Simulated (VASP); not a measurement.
Here is a VASP 6.6.1 calculation.

The input INCAR:

```
SYSTEM = Pd
ALGO = Normal
EDIFF = 1E-6
ENCUT = 500
GGA = PS
GGA_COMPAT = .FALSE.
ISIF = 2
ISMEAR = -1
LASPH = .TRUE.
LCHARG = .FALSE.
LREAL = .FALSE.
LWAVE = .FALSE.
NBANDS = 11
NELM = 120
PREC = Accurate
SIGMA = 0.15
```

File KPOINTS:

```
k-points
0
G
  20 20 20
  0 0 0
```

File POSCAR:

```
Pd
1.0
    0.0000000000      1.9399945053      1.9399945053
    1.9399945053      0.0000000000      1.9399945053
    1.9399945053      1.9399945053      0.0000000000
Pd
1
Direct
    0.0000000000      0.0000000000      0.0000000000
```

Potentials or basis: VASP PAW PBE potentials, release 64 (Pd).

The run is started by

```bash
$ cat potpaw_PBE.64/Pd/POTCAR > POTCAR
$ mpirun -np 1 vasp_std > vasp.out
```

**Question.** Predict the pressure.

**Answer.** -0.3 GPa.

**Question.** Estimate the band gap on the k mesh.

**Answer.** Zero (bands 5 and 6 overlap by 1.62 eV).

Caveat: the PAW data sets were made with another functional, which shifts forces and pressure a little.

The PBEsol single point behind this needed 25 s of wall time on one MPI rank of Intel Xeon 8481C. The host was shared with other jobs.
